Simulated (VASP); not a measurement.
GaSb, 2 atoms in the cell. It takes space group F-43m (No. 216, cubic). The conventional cell has a = 6.049 Å, b = 6.049 Å, c = 6.049 Å, α = 90.00°, β = 90.00°, γ = 90.00°. Within 3.5 Å of Ga (site symmetry -43m) lie 4 Sb at 2.62 Å. Sb (site symmetry -43m) has 4 Ga at 2.62 Å within 3.5 Å. 

| Property | Result |
| --- | --- |
| Program | VASP 6.6.1 |
| Task | single point |
| Functional | LDA |
| Potentials or basis | VASP PAW LDA potentials, release 64 (Ga_d, Sb) |
| Cutoff | 500 eV |
| k mesh | 10 × 10 × 10 |
| Occupations | gaussian, width 0.01 eV |
| Spin | no spin polarisation |
| Dipole correction | no |
| Further INCAR settings | ALGO = Normal; EDIFF = 1e-06; NBANDS = 16 |

Potentials or basis: VASP PAW LDA potentials, release 64 (Ga_d, Sb).

The run is started by

```console
$ cat potpaw_LDA.64/Ga_d/POTCAR potpaw_LDA.64/Sb/POTCAR > POTCAR
$ mpirun -np 1 vasp_std > vasp.out
```

Hardware: 1 thread of Intel(R) Xeon(R) Processor (Emerald Rapids), on a shared host.

Problem. How long does it take, and how much memory?

Solution. Wall time 18 s on 1 thread of Intel(R) Xeon(R) Processor (Emerald Rapids) (shared host), peak memory 0.18 GiB. Counts: scf iterations 12, k points 47.
